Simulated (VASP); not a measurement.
# GdCu3 (Pm-3m) in VASP: further runs

GdCu3 is run at these levels: PBEsol, RPBE+U; tasks: density of states, single point.

Everything below comes from runs of VASP 6.6.1. Logs are shortened: lines on timing, memory, paths and dates and some standing lists are left out, and cuts for length are marked.

### 1 The cell of the first run

The structure is cubic, space group Pm-3m (No. 221). The conventional cell has a = 4.036 Å, b = 4.036 Å, c = 4.036 Å, α = 90.00°, β = 90.00°, γ = 90.00°. Gd (site symmetry m-3m) has 12 Cu at 2.85 Å within 3.8 Å. Cu (site symmetry 4/mmm) has 4 Gd at 2.85 Å and 8 Cu at 2.85 Å within 3.8 Å.

### 2 Density of states, PBEsol, collinear spin, ferromagnetic start

POSCAR

```
GdCu3
1.0
    4.0361002085      0.0000000000      0.0000000000
    0.0000000000      4.0361002085      0.0000000000
    0.0000000000      0.0000000000      4.0361002085
Gd Cu
1 3
Direct
    0.0000000000      0.0000000000      0.0000000000
    0.0000000000      0.5000000000      0.5000000000
    0.5000000000      0.5000000000      0.0000000000
    0.5000000000      0.0000000000      0.5000000000
```

INCAR.step1

```
SYSTEM = GdCu3
PREC = Accurate
ENCUT = 520
EDIFF = 1E-7
ISMEAR = 0
SIGMA = 0.05
LREAL = .False.
LASPH = .True.
NELM = 150
ALGO = Normal
ISIF = 2
LWAVE = .False.
LCHARG = .True.
ISPIN = 2
MAGMOM = 7.69 0 0 0
LMAXMIX = 6
GGA = PS
NBANDS = 38
```

KPOINTS.step1

```
regular mesh
0
Gamma
  8 8 8
  0 0 0
```

INCAR.step2

```
SYSTEM = GdCu3
PREC = Accurate
ENCUT = 520
EDIFF = 1E-7
ISMEAR = -5
SIGMA = 0.05
LREAL = .False.
LASPH = .True.
NELM = 150
ALGO = Normal
ISIF = 2
LWAVE = .False.
LCHARG = .False.
ISPIN = 2
MAGMOM = 7.69 0 0 0
LORBIT = 10
LMAXMIX = 6
GGA = PS
NBANDS = 38
NEDOS = 1001
ICHARG = 11
```

KPOINTS.step2

```
regular mesh
0
Gamma
  12 12 12
  0 0 0
```

Potentials or basis: VASP PAW PBE potentials, release 64 (Gd, Cu).

Run with:

```sh
$ cat potpaw_PBE.64/Gd/POTCAR potpaw_PBE.64/Cu/POTCAR > POTCAR
$ cp INCAR.step1 INCAR
$ cp KPOINTS.step1 KPOINTS
$ mpirun -np 1 vasp_std > vasp.out
$ cp INCAR.step2 INCAR
$ cp KPOINTS.step2 KPOINTS
$ mpirun -np 1 vasp_std > vasp.out
```

OUTCAR:

```text
SYSTEM = GdCu3
   PREC = Accurate
   ENCUT = 520
   EDIFF = 1E-7
   ISMEAR = -5
   LREAL = .False.
   LASPH = .True.
   NELM = 150
   ISIF = 2
   ISPIN = 2
   LORBIT = 10
   GGA = PS
   ICHARG = 11

 ion  position               nearest neighbor table
   1  0.000  0.000  0.000-   2 2.85   3 2.85   4 2.85   2 2.85   4 2.85   2 2.85   3 2.85   2 2.85
                             3 2.85   4 2.85   4 2.85   3 2.85
   2  0.000  0.500  0.500-   1 2.85   1 2.85   1 2.85   1 2.85
   3  0.500  0.500  0.000-   1 2.85   1 2.85   1 2.85   1 2.85
   4  0.500  0.000  0.500-   1 2.85   1 2.85   1 2.85   1 2.85

  LATTYP: Found a simple cubic cell.
 ALAT       =     4.0361002085

  Lattice vectors:

 A1 = (   4.0361002085,   0.0000000000,   0.0000000000)
 A2 = (   0.0000000000,   4.0361002085,   0.0000000000)
 A3 = (   0.0000000000,   0.0000000000,   4.0361002085)

Analysis of symmetry for initial positions (statically):
=====================================================================
 Subroutine PRICEL returns:
 Original cell was already a primitive cell.

 Routine SETGRP: Setting up the symmetry group for a
 simple cubic supercell.

 Subroutine GETGRP returns: Found 48 space group operations
 (whereof 48 operations were pure point group operations)
 out of a pool of 48 trial point group operations.

The static configuration has the point symmetry O_h .

Analysis of symmetry for dynamics (positions and initial velocities):
=====================================================================
 Subroutine PRICEL returns:
 Original cell was already a primitive cell.

 Routine SETGRP: Setting up the symmetry group for a
 simple cubic supercell.

 Subroutine GETGRP returns: Found 48 space group operations
 (whereof 48 operations were pure point group operations)
 out of a pool of 48 trial point group operations.

The dynamic configuration has the point symmetry O_h .

Analysis of structural, dynamic, and magnetic symmetry:
=====================================================================
 Subroutine PRICEL returns:
 Original cell was already a primitive cell.

 Routine SETGRP: Setting up the symmetry group for a
 simple cubic supercell.

 Subroutine GETGRP returns: Found 48 space group operations
 (whereof 48 operations were pure point group operations)
 out of a pool of 48 trial point group operations.

The overall configuration has the point symmetry O_h .

 Subroutine INISYM returns: Found 48 space group operations
 (whereof 48 operations are pure point group operations),
 and found     1 'primitive' translations
[... 130 lines left out ...]
   LEPSILON=     F    determine dielectric tensor
   LRPA    =     F    only Hartree local field effects (RPA)
 spin polarized calculation
 Fermi weights with tetrahedron method with Bloechl corrections
  energy-cutoff  :      520.00
  volume of cell :       65.75
 maximum number of plane-waves:      1800

 number of electron      50.9999981 magnetization       7.4172055

 Free energy of the ion-electron system (eV)
  ---------------------------------------------------
  ext. energy  EPLUGINS =         0.00000000
  ---------------------------------------------------
  free energy    TOTEN  =       -24.36527112 eV

  energy without entropy =      -24.36527112  energy(sigma->0) =      -24.36527112

 E-fermi :   5.4705     XC(G=0): -11.8597

 val. band max:        5.6254333745   @ k =   0.0833   0.0833   0.0833
 cond. band min:       5.3667828370   @ k =   0.1667   0.1667   0.1667
 fundamental gap:     -0.2586505375
 Fermi energy:         5.4704867196

 spin component 1

 k-point     1 :       0.0000    0.0000    0.0000
  band No.  band energies     occupation
      1     -39.3776      1.00000
      2     -16.7935      1.00000
      3     -16.7935      1.00000
      4     -16.7935      1.00000
      5      -2.2024      1.00000
      6       0.7861      1.00000
[... 949 lines left out ...]
     36      12.6492      0.00000
     37      12.7027      0.00000

 [... further k-points ...]

 spin component 2

 k-point     1 :       0.0000    0.0000    0.0000
  band No.  band energies     occupation
      1     -36.2401      1.00000
      2     -14.5617      1.00000
      3     -14.5617      1.00000
      4     -14.5617      1.00000
      5      -1.9623      1.00000
      6       0.9699      1.00000
[... 949 lines left out ...]
     36      12.9787      0.00000
     37      13.1608      0.00000

 [... further k-points ...]

 [bands above 37 left out]

------------------------ aborting loop because EDIFF is reached ----------------------------------------

  FORCE on cell =-STRESS in cart. coord.  units (eV):
  Direction    XX          YY          ZZ          XY          YZ          ZX
  --------------------------------------------------------------------------------------
  -------------------------------------------------------------------------------------
  Total       -0.3777720     -0.3777720     -0.3777720      0.0000000      0.0000000      0.0000000
  in kB       -9.2056510     -9.2056510     -9.2056510      0.0000000      0.0000000      0.0000000
  external PRESSURE =      -9.2056510 kB  Pullay stress =       0.0000000 kB

 VOLUME and BASIS-vectors are now :
 -----------------------------------------------------------------------------
  energy-cutoff  :      520.00
  volume of cell :       65.75
      direct lattice vectors                 reciprocal lattice vectors
     4.036100208  0.000000000  0.000000000     0.247763918  0.000000000  0.000000000
     0.000000000  4.036100208  0.000000000     0.000000000  0.247763918  0.000000000
     0.000000000  0.000000000  4.036100208     0.000000000  0.000000000  0.247763918

 POSITION                                       TOTAL-FORCE (eV/Angst)
 -----------------------------------------------------------------------------------
      0.00000      0.00000      0.00000         0.000000      0.000000      0.000000
      0.00000      2.01805      2.01805         0.000000      0.000000      0.000000
      2.01805      2.01805      0.00000         0.000000      0.000000      0.000000
      2.01805      0.00000      2.01805         0.000000      0.000000      0.000000
 -----------------------------------------------------------------------------------
    total drift:                                0.000000      0.000000     -0.000000

  FREE ENERGIE OF THE ION-ELECTRON SYSTEM (eV)
  ---------------------------------------------------
  free  energy   TOTEN  =       -24.3652711195 eV

  energy  without entropy=      -24.3652711195  energy(sigma->0) =      -24.36527112

 total charge

# of ion       s       p       d       f       tot
--------------------------------------------------
    1        2.061   5.605   0.588   6.996  15.249
    2        0.527   0.259   9.140   0.000   9.925
    3        0.527   0.259   9.140   0.000   9.925
    4        0.527   0.259   9.140   0.000   9.925
--------------------------------------------------
tot          3.642   6.380  28.006   6.996  45.024

 magnetization (x)

# of ion       s       p       d       f       tot
--------------------------------------------------
    1        0.003  -0.060   0.105   6.798   6.847
    2        0.002   0.015   0.020   0.000   0.037
    3        0.002   0.015   0.020   0.000   0.037
    4        0.002   0.015   0.020   0.000   0.037
--------------------------------------------------
tot          0.009  -0.015   0.166   6.798   6.958
```

OUTCAR.step1:

```text
SYSTEM = GdCu3
   PREC = Accurate
   ENCUT = 520
   EDIFF = 1E-7
   ISMEAR = 0
   LREAL = .False.
[... 2173 lines left out ...]
      0.00000      2.01805      2.01805         0.000000      0.000000      0.000000
      2.01805      2.01805      0.00000         0.000000      0.000000      0.000000
      2.01805      0.00000      2.01805         0.000000      0.000000      0.000000
 -----------------------------------------------------------------------------------
    total drift:                                0.000000      0.000000     -0.000000

  FREE ENERGIE OF THE ION-ELECTRON SYSTEM (eV)
  ---------------------------------------------------
  free  energy   TOTEN  =       -24.3550151833 eV

  energy  without entropy=      -24.3514062196  energy(sigma->0) =      -24.35321070
```

OSZICAR.step1:

```text
N       E                     dE             d eps       ncg     rms          rms(c)
DAV:   1     0.375891098912E+03    0.37589E+03   -0.19461E+04  7154   0.635E+03
DAV:   2     0.594264453008E+02   -0.31646E+03   -0.28658E+03  6196   0.555E+02
DAV:   3    -0.166947932328E+02   -0.76121E+02   -0.66847E+02  6328   0.210E+02
DAV:   4    -0.255348056357E+02   -0.88400E+01   -0.85781E+01  8520   0.851E+01
[... 25 lines left out ...]
DAV:  30    -0.243550157559E+02    0.55836E-06   -0.16146E-06  7972   0.439E-02    0.161E-02
DAV:  31    -0.243550151881E+02    0.56787E-06   -0.11705E-06  6694   0.526E-02    0.292E-02
DAV:  32    -0.243550150592E+02    0.12885E-06   -0.80449E-07  6972   0.274E-02    0.186E-02
DAV:  33    -0.243550151805E+02   -0.12130E-06   -0.99871E-07  7452   0.500E-03    0.151E-02
DAV:  34    -0.243550151833E+02   -0.28231E-08   -0.31143E-08  3314   0.217E-03
   1 F= -.24355015E+02 E0= -.24353211E+02  d E =-.360896E-02  mag=     7.4172
```

It took 5.5 min on 1 thread of Intel Xeon 6975P-C (Granite Rapids), shared host; peak memory 0.42 GiB.

What came out:

| Quantity | Value |
| --- | --- |
| Net moment | 7.42 μB per cell |
| Site moments | Gd +6.85; Cu +0.04 μB |
| Valence electrons inside the program's atomic spheres | Gd 15.25; Cu 9.93 |

Levels at points of the mesh, in eV from the Fermi level:
Spin up:
```csv
k point,band 25,band 26,band 27,band 28,band 29,band 30,band 31,band 32,band 33,band 34
"(0.00, 0.00, 0.00)",-2.15,-2.15,-2.15,0.54,0.54,1.91,1.91,1.91,3.97,3.97
"(0.50, 0.00, 0.00)",-2.74,-2.63,-2.40,-2.15,0.36,0.36,0.41,3.71,3.89,4.53
"(0.50, 0.50, 0.00)",-2.71,-2.71,-2.59,-2.36,-0.84,-0.84,1.23,1.23,3.93,4.81
"(0.50, 0.50, 0.50)",-2.31,-2.31,-0.88,-0.51,-0.51,-0.51,0.56,0.56,0.56,4.61
```
Spin down:
| k point | band 20 | band 21 | band 22 | band 23 | band 24 | band 25 |
| --- | --- | --- | --- | --- | --- | --- |
| (0.00, 0.00, 0.00) | -2.11 | 0.57 | 0.57 | 0.57 | 0.70 | 0.70 |
| (0.50, 0.00, 0.00) | -2.41 | -2.11 | 0.65 | 0.77 | 0.77 | 0.84 |
| (0.50, 0.50, 0.00) | -2.55 | -1.95 | -0.69 | -0.69 | 0.81 | 0.81 |
| (0.50, 0.50, 0.50) | -1.19 | -0.32 | -0.32 | -0.32 | 0.55 | 0.55 |

Caveat: the PAW data sets were made with another functional, which shifts forces and pressure a little; spin-orbit coupling is left out, which moves the levels of the heavy elements; without U or exact exchange the f levels are misplaced, which can close gaps and shift moments and volumes; tetrahedron occupations give inexact forces and stress in metals.

### 3 Single point, RPBE+U, collinear spin, ferromagnetic start

INCAR

```
SYSTEM = GdCu3
PREC = Accurate
ENCUT = 520
EDIFF = 1E-7
ISMEAR = 1
SIGMA = 0.025
LREAL = .FALSE.
LASPH = .TRUE.
NELM = 150
ALGO = Normal
ISIF = 2
LWAVE = .FALSE.
LCHARG = .FALSE.
ISPIN = 2
MAGMOM = 7 0 0 0
LORBIT = 11
LMAXMIX = 6
LDAU = .TRUE.
LDAUTYPE = 2
LDAUL = -1 2
LDAUU = 0 8
LDAUJ = 0 0
LDAUPRINT = 1
GGA = RP
NBANDS = 38
```

KPOINTS

```
Automatic mesh
0
G
  8 8 8
  0 0 0
```

POSCAR is that of step 2.

Potentials or basis: VASP PAW PBE potentials, release 64 (Gd, Cu).

Run with:

```sh
$ cat potpaw_PBE.64/Gd/POTCAR potpaw_PBE.64/Cu/POTCAR > POTCAR
$ mpirun -np 1 vasp_std > vasp.out
```

OUTCAR:

```text
SYSTEM = GdCu3
   PREC = Accurate
   ENCUT = 520
   EDIFF = 1E-7
   ISMEAR = 1
   LREAL = .FALSE.
   LASPH = .TRUE.
   NELM = 150
   ISIF = 2
   ISPIN = 2
   LORBIT = 11
   GGA = RP

 ion  position               nearest neighbor table
   1  0.000  0.000  0.000-   2 2.85   3 2.85   4 2.85   2 2.85   4 2.85   2 2.85   3 2.85   2 2.85
                             3 2.85   4 2.85   4 2.85   3 2.85
   2  0.000  0.500  0.500-   1 2.85   1 2.85   1 2.85   1 2.85
   3  0.500  0.500  0.000-   1 2.85   1 2.85   1 2.85   1 2.85
   4  0.500  0.000  0.500-   1 2.85   1 2.85   1 2.85   1 2.85

  LATTYP: Found a simple cubic cell.
 ALAT       =     4.0361002085

  Lattice vectors:

 A1 = (   4.0361002085,   0.0000000000,   0.0000000000)
 A2 = (   0.0000000000,   4.0361002085,   0.0000000000)
 A3 = (   0.0000000000,   0.0000000000,   4.0361002085)

Analysis of symmetry for initial positions (statically):
[... 2233 lines left out ...]
  FORCE on cell =-STRESS in cart. coord.  units (eV):
  Direction    XX          YY          ZZ          XY          YZ          ZX
  --------------------------------------------------------------------------------------
  -------------------------------------------------------------------------------------
  Total        4.2439318      4.2439318      4.2439318     -0.0000000     -0.0000000      0.0000000
  in kB      103.4172922    103.4172922    103.4172922     -0.0000000     -0.0000000      0.0000000
  external PRESSURE =     103.4172922 kB  Pullay stress =       0.0000000 kB

 VOLUME and BASIS-vectors are now :
 -----------------------------------------------------------------------------
  energy-cutoff  :      520.00
  volume of cell :       65.75
      direct lattice vectors                 reciprocal lattice vectors
     4.036100208  0.000000000  0.000000000     0.247763918  0.000000000  0.000000000
     0.000000000  4.036100208  0.000000000     0.000000000  0.247763918  0.000000000
     0.000000000  0.000000000  4.036100208     0.000000000  0.000000000  0.247763918

 POSITION                                       TOTAL-FORCE (eV/Angst)
 -----------------------------------------------------------------------------------
      0.00000      0.00000      0.00000         0.000000      0.000000      0.000000
      0.00000      2.01805      2.01805         0.000000      0.000000      0.000000
      2.01805      2.01805      0.00000         0.000000      0.000000      0.000000
      2.01805      0.00000      2.01805         0.000000      0.000000      0.000000
 -----------------------------------------------------------------------------------
    total drift:                                0.000000      0.000000     -0.000000

  FREE ENERGIE OF THE ION-ELECTRON SYSTEM (eV)
  ---------------------------------------------------
  free  energy   TOTEN  =       -13.0067550643 eV

  energy  without entropy=      -13.0066999795  energy(sigma->0) =      -13.00673670

 total charge

# of ion       s       p       d       f       tot
--------------------------------------------------
    1        2.064   5.628   0.580   6.985  15.256
    2        0.497   0.209   9.429   0.000  10.135
    3        0.497   0.209   9.429   0.000  10.135
    4        0.497   0.209   9.429   0.000  10.135
--------------------------------------------------
tot          3.555   6.253  28.867   6.985  45.660

 magnetization (x)

# of ion       s       p       d       f       tot
--------------------------------------------------
    1        0.002  -0.074   0.151   6.818   6.897
    2        0.005   0.016   0.023   0.000   0.044
    3        0.005   0.016   0.023   0.000   0.044
    4        0.005   0.016   0.023   0.000   0.044
--------------------------------------------------
tot          0.017  -0.025   0.220   6.818   7.030
```

stdout:

```text
POSCAR found type information on POSCAR GdCu
 POSCAR found :  2 types and       4 ions
 scaLAPACK will be used
 -----------------------------------------------------------------------------
|                                                                             |
|                                                                             |
|     You enforced a specific xc type in the INCAR file but a different       |
|     I HOPE YOU KNOW WHAT YOU ARE DOING!                                     |
|                                                                             |
 -----------------------------------------------------------------------------

 LDA part: xc-table for (Slater+PW92), standard interpolation
 POSCAR, INCAR and KPOINTS ok, starting setup
 FFT: planning ... GRIDC
 FFT: planning ... GRID_SOFT
 FFT: planning ... GRID
 WAVECAR not read
 entering main loop
```

Wall time 7.1 min (1 thread of Oxide Virtual Turin-like, shared host); peak memory 0.26 GiB.

What came out:

| Item | Value |
| --- | --- |
| Free energy | -13.0068 eV |
| Pressure | 10.3 GPa |
| Net moment | 7.48 μB per cell |
| Site moments | Gd +6.90; Cu +0.04 μB |
| Valence electrons inside the program's atomic spheres | Gd 15.26; Cu 10.13 |

Levels at points of the mesh, in eV from the Fermi level:
Spin up:
| k point | band 25 | band 26 | band 27 | band 28 | band 29 | band 30 | band 31 | band 32 | band 33 | band 34 |
| --- | --- | --- | --- | --- | --- | --- | --- | --- | --- | --- |
| (0.00, 0.00, 0.00) | -3.74 | -3.74 | -3.74 | 0.18 | 0.18 | 2.50 | 2.50 | 2.50 | 3.72 | 3.72 |
| (0.50, 0.00, 0.00) | -4.00 | -3.84 | -3.74 | -3.67 | 0.13 | 0.50 | 0.50 | 3.68 | 3.71 | 5.22 |
| (0.50, 0.50, 0.00) | -4.17 | -4.09 | -3.85 | -2.20 | -0.91 | -0.91 | 1.27 | 1.27 | 3.89 | 4.67 |
| (0.50, 0.50, 0.50) | -3.90 | -3.90 | -0.89 | -0.89 | -0.89 | -0.20 | 0.95 | 0.95 | 0.95 | 4.43 |
Spin down:
```
           k point  band 20  band 21  band 22  band 23  band 24  band 25
(0.00, 0.00, 0.00)    -3.69     0.60     0.60     0.60     0.64     0.64
(0.50, 0.00, 0.00)    -3.67    -3.51     0.59     0.70     0.70     0.76
(0.50, 0.50, 0.00)    -3.64    -1.61    -0.67    -0.67     0.73     0.73
(0.50, 0.50, 0.50)    -0.64    -0.60    -0.60    -0.60     0.62     0.62
```

Eigenvalues of the final occupation matrices:
```tsv
site	spin	trace	eigenvalues
site 2 d	1	4.74	0.94 0.95 0.95 0.95 0.96
site 2 d	2	4.71	0.93 0.94 0.94 0.94 0.95
site 3 d	1	4.74	0.94 0.95 0.95 0.95 0.96
site 3 d	2	4.71	0.93 0.94 0.94 0.94 0.95
site 4 d	1	4.74	0.94 0.95 0.95 0.95 0.96
site 4 d	2	4.71	0.93 0.94 0.94 0.94 0.95
```

Caveat: the PAW data sets were made with another functional, which shifts forces and pressure a little; spin-orbit coupling is left out, which moves the levels of the heavy elements. The state reached can hang on the start; a lower one may exist.
